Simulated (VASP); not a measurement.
Here is a VASP 6.6.1 calculation.

INCAR

```
PREC     = Accurate       # precision mode
ENCUT    = 600            # plane-wave cutoff, eV
EDIFF    = 1E-6           # SCF threshold, eV
ISMEAR   = 0              # smearing method
SIGMA    = 0.01           # smearing width, eV
LREAL    = F              # projectors in reciprocal space
LASPH    = T              # aspherical terms in the spheres
NELM     = 120            # most SCF steps
ALGO     = Normal         # electronic algorithm
ISIF     = 2              # what is computed and relaxed
LWAVE    = F              # write WAVECAR
LCHARG   = F              # write CHGCAR
GGA      = PE             # functional
NBANDS   = 19             # bands
GGA_COMPAT= F
```

The input KPOINTS:

```
regular mesh
0
Gamma
  8 8 8
```

The input POSCAR:

```
ZrO2
1.0
    0.0000000000      2.4915898769      2.4915898769
    2.4915898769      0.0000000000      2.4915898769
    2.4915898769      2.4915898769      0.0000000000
Zr O
1 2
Direct
    0.0000000000      0.0000000000      0.0000000000
    0.2500000000      0.2500000000      0.2500000000
    0.7500000000      0.7500000000      0.7500000000
```

Potentials or basis: VASP PAW PBE potentials, release 64 (Zr_sv, O).

Launch:

```console
$ cat potpaw_PBE.64/Zr_sv/POTCAR potpaw_PBE.64/O/POTCAR > POTCAR
$ mpirun -np 1 vasp_std > vasp.out
```

(1) What does it give for the pressure?

(2) What does it give for the band gap on the k mesh?

Answers

(1) 22.1 GPa.

(2) 3.53 eV (least direct gap 4.03 eV).

Caveat: the cell stands under pressure.

The PBE single point behind this (3 atoms in its input) took 25 s (wall time) on one MPI rank of Intel Xeon 8259CL. The host was shared, so the time is rough.
